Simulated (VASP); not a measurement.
# CaF3 (I4/mmm) in VASP: a series of runs

CaF3 is run at these levels: r2SCAN; tasks: single point.

Program: VASP 6.6.1. These are calculated values, not measurements. Logs are shortened: lines on timing, memory, paths and dates and some standing lists are left out, and cuts for length are marked.

## (1) The cell of the first run

The structure is tetragonal, space group I4/mmm (No. 139). The conventional cell has a = 3.830 Å, b = 3.830 Å, c = 6.499 Å, α = 90.00°, β = 90.00°, γ = 90.00°. Within 3.3 Å of Ca (site symmetry 4/mmm) lie 14 F at 2.51 to 3.25 Å. Within 3.3 Å of F (site symmetry -4m2) lie 4 Ca at 2.51 Å and 10 F at 2.51 to 3.25 Å. F (site symmetry 4/mmm) has 8 F at 2.51 Å and 6 Ca at 2.71 to 3.25 Å within 3.3 Å.

## (2) Single point, r2SCAN

The input, POSCAR:

```
CaF3
1.0
   -1.9151052904      1.9151052904      3.2493179517
    1.9151052904     -1.9151052904      3.2493179517
    1.9151052904      1.9151052904     -3.2493179517
Ca F
1 3
Direct
    0.0000000000      0.0000000000      0.0000000000
    0.7500000000      0.2500000000      0.5000000000
    0.2500000000      0.7500000000      0.5000000000
    0.5000000000      0.5000000000      0.0000000000
```

The input, INCAR.step1:

```
SYSTEM = CaF3
PREC = Accurate
ENCUT = 520
ISMEAR = 1
SIGMA = 0.1
LREAL = .FALSE.
LASPH = .TRUE.
NELM = 60
NBANDS = 24
GGA = PE
ALGO = Normal
EDIFF = 1E-4
LWAVE = .TRUE.
LCHARG = .FALSE.
```

The input, INCAR.step2:

```
SYSTEM = CaF3
PREC = Accurate
ENCUT = 520
EDIFF = 1E-6
ISMEAR = 1
SIGMA = 0.1
LREAL = .FALSE.
LASPH = .TRUE.
NELM = 60
ALGO = Normal
ISIF = 2
LWAVE = .FALSE.
LCHARG = .FALSE.
METAGGA = R2SCAN
LMIXTAU = .TRUE.
NBANDS = 24
ISTART = 1
```

The input, KPOINTS:

```
Automatic mesh
0
G
  9 9 9
  0 0 0
```

Potentials or basis: VASP PAW PBE potentials, release 64 (Ca_sv, F).

On the command line:

```sh
> cat potpaw_PBE.64/Ca_sv/POTCAR potpaw_PBE.64/F/POTCAR > POTCAR
> cp INCAR.step1 INCAR
> mpirun -np 1 vasp_std > vasp.out
> cp INCAR.step2 INCAR
> mpirun -np 1 vasp_std > vasp.out
```

OUTCAR:

```text
SYSTEM = CaF3
   PREC = Accurate
   ENCUT = 520
   EDIFF = 1E-6
   ISMEAR = 1
   LREAL = .FALSE.
   LASPH = .TRUE.
   NELM = 60
   ISIF = 2
   METAGGA = R2SCAN
   ISTART = 1

 ion  position               nearest neighbor table
   1  0.000  0.000  0.000-   2 2.51   3 2.51   2 2.51   3 2.51   2 2.51   3 2.51   2 2.51   3 2.51

   2  0.750  0.250  0.500-   1 2.51   1 2.51   1 2.51   1 2.51
   3  0.250  0.750  0.500-   1 2.51   1 2.51   1 2.51   1 2.51
   4  0.500  0.500  0.000-

  LATTYP: Found a body centered tetragonal cell.
 ALAT       =     3.8302105808
 C/A-ratio  =     1.6966784897

  Lattice vectors:

 A1 = (  -1.9151052904,   1.9151052904,   3.2493179517)
 A2 = (   1.9151052904,  -1.9151052904,   3.2493179517)
 A3 = (   1.9151052904,   1.9151052904,  -3.2493179517)

Analysis of symmetry for initial positions (statically):
=====================================================================
 Subroutine PRICEL returns:
 Original cell was already a primitive cell.

 Routine SETGRP: Setting up the symmetry group for a
 body centered tetragonal supercell.

 Subroutine GETGRP returns: Found 16 space group operations
 (whereof 16 operations were pure point group operations)
 out of a pool of 16 trial point group operations.

The static configuration has the point symmetry D_4h.

Analysis of symmetry for dynamics (positions and initial velocities):
=====================================================================
 Subroutine PRICEL returns:
 Original cell was already a primitive cell.

 Routine SETGRP: Setting up the symmetry group for a
 body centered tetragonal supercell.

 Subroutine GETGRP returns: Found 16 space group operations
 (whereof 16 operations were pure point group operations)
 out of a pool of 16 trial point group operations.

The dynamic configuration has the point symmetry D_4h.

 Subroutine INISYM returns: Found 16 space group operations
 (whereof 16 operations are pure point group operations),
 and found     1 'primitive' translations

----------------------------------------------------------------------------------------

                                     Primitive cell

  volume of cell :      47.6692

[... 86 lines left out ...]
   ISPIN  =      1    spin polarized calculation?
   LNONCOLLINEAR =      F non collinear calculations
   LSORBIT =      F    spin-orbit coupling
   LASPH  =      T    aspherical Exc in radial PAW
   ENCUT  =  520.0 eV  38.22 Ry    6.18 a.u.   7.87  7.87  7.87*2*pi/ulx,y,z
   NELM   =     60;   NELMIN=  2; NELMDL=  0     # of ELM steps
   EDIFF  = 0.1E-05   stopping-criterion for ELM
   LREAL  =      F    real-space projection
   EDIFFG = 0.1E-04   stopping-criterion for IOM
   NSW    =      0    number of steps for IOM
   IBRION =     -1    ionic relax: 0-MD 1-quasi-New 2-CG
   NFREE  =      0    steps in history (QN), initial steepest desc. (CG)
   ISIF   =      2    stress and relaxation
   ISYM   =      2    0-nonsym 1-usesym 2-fastsym
   POTIM  = 0.5000    time-step for ionic-motion
   TEBEG  =    0.0;   TEEND  =   0.0 temperature during run
   PSTRESS=    0.0 pullay stress
   NELECT =      31.0000    total number of electrons
   NUPDOWN=      -1.0000    fix difference up-down
   EMIN   =  10.00;   EMAX   =-10.00  energy-range for DOS
   EFERMI =   0.00;   METHOD = LEGACY
   ISMEAR =     1;   SIGMA  =   0.10  broadening in eV -4-tet -1-fermi 0-gaus
   EFERMI_NEDOS =   21; number of points for ismear=-14 and -15
   IALGO  =     38    algorithm
   IMIX   =      4    mixing-type and parameters
     AMIX     =   0.40;   BMIX     =  1.00
     AMIX_MAG =   1.60;   BMIX_MAG =  1.00
  volume/ion in A,a.u.               =      11.92        80.42
  Fermi-wavevector in a.u.,A,eV,Ry     =   1.418348  2.680290 27.371002  2.011712
  Thomas-Fermi vector in A             =   2.539483
   LORBIT       =      0    0 simple, 1 ext, 2 COOP (PROOUT), +10 PAW based schemes
   METAGGA = R2SCAN    functional components
   LHFCALC =     F    Hartree Fock is set to
   AEXX    =    0.0000 exact exchange contribution
   IVDW    =     0    specifies the selected vdW correction
   LEPSILON=     F    determine dielectric tensor
   LRPA    =     F    only Hartree local field effects (RPA)
 non-spin polarized calculation
 Methfessel and Paxton  Order N= 1 SIGMA  =   0.10
  energy-cutoff  :      520.00
  volume of cell :       47.67
 maximum number of plane-waves:      1297
   NGX = 15   NGY = 15   NGZ = 15

 number of electron      30.9999987 magnetization

 Free energy of the ion-electron system (eV)
  ---------------------------------------------------
  ext. energy  EPLUGINS =         0.00000000
  ---------------------------------------------------
  free energy    TOTEN  =       -27.73901994 eV

  energy without entropy =      -27.72101443  energy(sigma->0) =      -27.73301811

 E-fermi :  -1.3499     XC(G=0): -10.8829

 val. band max:       -1.3514358441   @ k =  -0.2222  -0.3333   0.1111
 cond. band min:      -1.3479886733   @ k =   0.3333  -0.0000   0.0000
 fundamental gap:      0.0034471708
 Fermi energy:        -1.3498568781

 k-point     1 :       0.0000    0.0000    0.0000
  band No.  band energies     occupation
      1     -39.3915      2.00000
      2     -23.1305      2.00000
      3     -21.9604      2.00000
      4     -21.7577      2.00000
      5     -19.4461      2.00000
      6     -19.4460      2.00000
[... 637 lines left out ...]
     23      14.0502      0.00000
     24      16.5087      0.00000

 [... further k-points ...]

------------------------ aborting loop because EDIFF is reached ----------------------------------------

  FORCE on cell =-STRESS in cart. coord.  units (eV):
  Direction    XX          YY          ZZ          XY          YZ          ZX
  --------------------------------------------------------------------------------------
  -------------------------------------------------------------------------------------
  Total       -1.3842393     -1.3842393     -1.6685924      0.0000000      0.0000000      0.0000000
  in kB      -46.5247708    -46.5247708    -56.0819797      0.0000000      0.0000000      0.0000000
  external PRESSURE =     -49.7105071 kB  Pullay stress =       0.0000000 kB

 VOLUME and BASIS-vectors are now :
 -----------------------------------------------------------------------------
  energy-cutoff  :      520.00
  volume of cell :       47.67
      direct lattice vectors                 reciprocal lattice vectors
    -1.915105290  1.915105290  3.249317952     0.000000000  0.261082251  0.153878447
     1.915105290 -1.915105290  3.249317952     0.261082251  0.000000000  0.153878447
     1.915105290  1.915105290 -3.249317952     0.261082251  0.261082251  0.000000000

 POSITION                                       TOTAL-FORCE (eV/Angst)
 -----------------------------------------------------------------------------------
      0.00000      0.00000      0.00000        -0.000000      0.000000     -0.000000
     -0.00000      1.91511      1.62466        -0.000000      0.000000      0.000000
      1.91511     -0.00000      1.62466         0.000000     -0.000000     -0.000000
      0.00000      0.00000      3.24932        -0.000000      0.000000     -0.000000
 -----------------------------------------------------------------------------------
    total drift:                               -0.000000     -0.000000      0.000000

  FREE ENERGIE OF THE ION-ELECTRON SYSTEM (eV)
  ---------------------------------------------------
  free  energy   TOTEN  =       -27.7390199448 eV

  energy  without entropy=      -27.7210144336  energy(sigma->0) =      -27.73301811
```

OUTCAR.step1:

```text
SYSTEM = CaF3
   PREC = Accurate
   ENCUT = 520
   ISMEAR = 1
   LREAL = .FALSE.
   LASPH = .TRUE.
   NELM = 60
[... 877 lines left out ...]
     -0.00000      1.91511      1.62466         0.000000     -0.000000     -0.000000
      1.91511     -0.00000      1.62466        -0.000000      0.000000      0.000000
      0.00000      0.00000      3.24932         0.000000     -0.000000     -0.000000
 -----------------------------------------------------------------------------------
    total drift:                               -0.000000     -0.000000      0.000000

  FREE ENERGIE OF THE ION-ELECTRON SYSTEM (eV)
  ---------------------------------------------------
  free  energy   TOTEN  =       -17.9474854193 eV

  energy  without entropy=      -17.9300647133  energy(sigma->0) =      -17.94167852
```

OSZICAR.step1:

```text
N       E                     dE             d eps       ncg     rms          rms(c)
DAV:   1     0.263859984737E+03    0.26386E+03   -0.17002E+04  3600   0.130E+03
DAV:   2    -0.488406594893E+01   -0.26874E+03   -0.25822E+03  4736   0.355E+02
DAV:   3    -0.184418019148E+02   -0.13558E+02   -0.13432E+02  4352   0.819E+01
DAV:   4    -0.187688253585E+02   -0.32702E+00   -0.32665E+00  4976   0.107E+01
DAV:   5    -0.187704658324E+02   -0.16405E-02   -0.16404E-02  4392   0.772E-01    0.816E+00
DAV:   6    -0.186528905502E+02    0.11758E+00   -0.12989E+01  4048   0.173E+01    0.788E+00
DAV:   7    -0.179922120489E+02    0.66068E+00   -0.49804E+00  4056   0.116E+01    0.313E+00
DAV:   8    -0.179439559622E+02    0.48256E-01   -0.35930E-01  4168   0.377E+00    0.146E+00
DAV:   9    -0.179487741317E+02   -0.48182E-02   -0.67716E-02  4304   0.165E+00    0.729E-01
DAV:  10    -0.179471898572E+02    0.15843E-02   -0.40241E-03  4952   0.421E-01    0.348E-01
DAV:  11    -0.179472516973E+02   -0.61840E-04   -0.31345E-03  4280   0.302E-01    0.129E-01
DAV:  12    -0.179475849353E+02   -0.33324E-03   -0.18464E-03  3856   0.206E-01    0.165E-01
DAV:  13    -0.179474854193E+02    0.99516E-04   -0.80963E-04  2856   0.136E-01
   1 F= -.17947485E+02 E0= -.17941679E+02  d E =-.174207E-01
```

Run time: 1.8 min. Hardware: 1 thread of Intel Xeon 6975P-C (Granite Rapids), shared host; peak memory 0.23 GiB.

What came out:

```
Free energy            : -27.7390 eV
Pressure               : -5.0 GPa
Band gap on the k mesh : zero (an odd number of electrons rules out a gap without spin polarisation)
```

Caveat: the cell stands under tension; the PAW data sets were made with another functional, which shifts forces and pressure a little; an odd number of electrons without spin polarisation forces a metal; a magnetic or distorted state may lie lower.

## (3) Single point, r2SCAN

This run uses another cell than the first one, of 12.21 Å³/atom.

The input, POSCAR:

```
CaF3
1.0
   -1.9305503549      1.9305503549      3.2755232604
    1.9305503549     -1.9305503549      3.2755232604
    1.9305503549      1.9305503549     -3.2755232604
Ca F
1 3
Direct
    0.0000000000      0.0000000000      0.0000000000
    0.7500000000      0.2500000000      0.5000000000
    0.2500000000      0.7500000000      0.5000000000
    0.5000000000      0.5000000000      0.0000000000
```

The input, INCAR.step1:

```
PREC = Accurate
ENCUT = 520
ISMEAR = 1
SIGMA = 0.1
LREAL = False
LASPH = True
NELM = 60
NBANDS = 24
GGA = PE
ALGO = Normal
EDIFF = 1E-4
LWAVE = True
LCHARG = False
```

The input, INCAR.step2:

```
PREC = Accurate
ENCUT = 520
EDIFF = 1E-6
ISMEAR = 1
SIGMA = 0.1
LREAL = False
LASPH = True
NELM = 60
ALGO = Normal
ISIF = 2
LWAVE = False
LCHARG = True
METAGGA = R2SCAN
LMIXTAU = True
LELF = True
LVHAR = True
NBANDS = 24
ISTART = 1
```

The input, KPOINTS:

```
regular mesh
0
Gamma
  9 9 9
```

Potentials or basis: VASP PAW PBE potentials, release 64 (Ca_sv, F).

On the command line:

```sh
> cat potpaw_PBE.64/Ca_sv/POTCAR potpaw_PBE.64/F/POTCAR > POTCAR
> cp INCAR.step1 INCAR
> mpirun -np 1 vasp_std > vasp.out
> cp INCAR.step2 INCAR
> mpirun -np 1 vasp_std > vasp.out
```

It took 1.8 min on 1 thread of Intel Xeon 6975P-C (Granite Rapids), shared host; peak memory 0.23 GiB.

The run converged. Its results:

* Free energy: -27.7007 eV
* Pressure: -6.5 GPa
* Band gap on the k mesh: zero (an odd number of electrons rules out a gap without spin polarisation)

Stress tensor (GPa, compression positive):
```
-6.13  0.00  0.00
 0.00 -6.13  0.00
 0.00  0.00 -7.20
```

Levels at points of the mesh, in eV from the Fermi level:
```
           k point  band 12  band 13  band 14  band 15  band 16  band 17  band 18  band 19  band 20  band 21
(0.00, 0.00, 0.00)    -1.51    -1.51    -0.03     0.02     0.02     8.77     9.48     9.58    10.04    10.77
```

Caveat: the cell stands under tension; the PAW data sets were made with another functional, which shifts forces and pressure a little; an odd number of electrons without spin polarisation forces a metal; a magnetic or distorted state may lie lower.

## (4) Single point, r2SCAN

This run uses another cell than the first one, of 12.50 Å³/atom.

The input, POSCAR:

```
CaF3
1.0
   -1.9457521647      1.9457521647      3.3013158441
    1.9457521647     -1.9457521647      3.3013158441
    1.9457521647      1.9457521647     -3.3013158441
Ca F
1 3
Direct
    0.0000000000      0.0000000000      0.0000000000
    0.7500000000      0.2500000000      0.5000000000
    0.2500000000      0.7500000000      0.5000000000
    0.5000000000      0.5000000000      0.0000000000
```

The input, INCAR.step1:

```
SYSTEM = CaF3
PREC     = Accurate       ! precision mode
ENCUT    = 520            ! plane-wave cutoff, eV
ISMEAR   = 1              ! smearing method
SIGMA    = 0.1            ! smearing width, eV
LREAL    = .False.        ! projectors in reciprocal space
LASPH    = .True.         ! aspherical terms in the spheres
NELM     = 80             ! most SCF steps
NBANDS   = 24             ! bands
GGA      = PE             ! functional
ALGO     = Normal         ! electronic algorithm
EDIFF    = 1E-4           ! SCF threshold, eV
LWAVE    = .True.         ! write WAVECAR
LCHARG   = .False.        ! write CHGCAR
```

The input, INCAR.step2:

```
SYSTEM = CaF3
PREC     = Accurate       ! precision mode
ENCUT    = 520            ! plane-wave cutoff, eV
EDIFF    = 1E-6           ! SCF threshold, eV
ISMEAR   = 1              ! smearing method
SIGMA    = 0.1            ! smearing width, eV
LREAL    = .False.        ! projectors in reciprocal space
LASPH    = .True.         ! aspherical terms in the spheres
NELM     = 80             ! most SCF steps
ALGO     = Normal         ! electronic algorithm
ISIF     = 2              ! what is computed and relaxed
LWAVE    = .False.        ! write WAVECAR
LCHARG   = .False.        ! write CHGCAR
METAGGA  = R2SCAN         ! meta-GGA
LMIXTAU  = .True.       
NBANDS   = 24             ! bands
ISTART   = 1
```

The input, KPOINTS:

```
Automatic mesh
0
Gamma
  9 9 9
  0 0 0
```

On the command line:

```sh
> cat potpaw_PBE.64/Ca_sv/POTCAR potpaw_PBE.64/F/POTCAR > POTCAR
> cp INCAR.step1 INCAR
> mpirun -np 1 vasp_std > vasp.out
> cp INCAR.step2 INCAR
> mpirun -np 1 vasp_std > vasp.out
```

Run time: 1.7 min. Hardware: 1 thread of Intel Xeon 6975P-C (Granite Rapids), shared host; peak memory 0.23 GiB.

Results (log left out):

```yaml
Free_energy: -27.6521 eV
Pressure: -7.8 GPa
Band_gap_on_the_k_mesh: zero (an odd number of electrons rules out a gap without spin polarisation)
```

Stress tensor (GPa, compression positive):
```
-7.39  0.00  0.00
 0.00 -7.39  0.00
 0.00  0.00 -8.56
```

Levels at points of the mesh, in eV from the Fermi level:
```
           k point  band 14  band 15  band 16  band 17  band 18  band 19
(0.00, 0.00, 0.00)    -0.03     0.01     0.01     8.69     9.29     9.49
```

Caveat: the cell stands under tension; the PAW data sets were made with another functional, which shifts forces and pressure a little; an odd number of electrons without spin polarisation forces a metal; a magnetic or distorted state may lie lower.

## (5) Summary

| cell | gap on the mesh (eV) | pressure (GPa) |
| --- | --- | --- |
| a = 4.230 Å, angles 126.2, 126.2, 79.6°, 4 atoms | none | -5.0 |
| a = 4.264 Å, angles 126.2, 126.2, 79.6°, 4 atoms | none | -6.5 |
| a = 4.298 Å, angles 126.2, 126.2, 79.6°, 4 atoms | none | -7.8 |

Alike in all rows: task single point; level r2SCAN; potentials or basis VASP PAW PBE potentials, release 64 (Ca_sv, F); no spin polarisation; k mesh 9 × 9 × 9; cutoff (eV) 520; smearing methfessel-paxton 0.1 eV.

Caveats: the cell stands under tension; the PAW data sets were made with another functional, which shifts forces and pressure a little; an odd number of electrons without spin polarisation forces a metal; a magnetic or distorted state may lie lower.

Absolute energies hang on the potentials; compare differences alone.
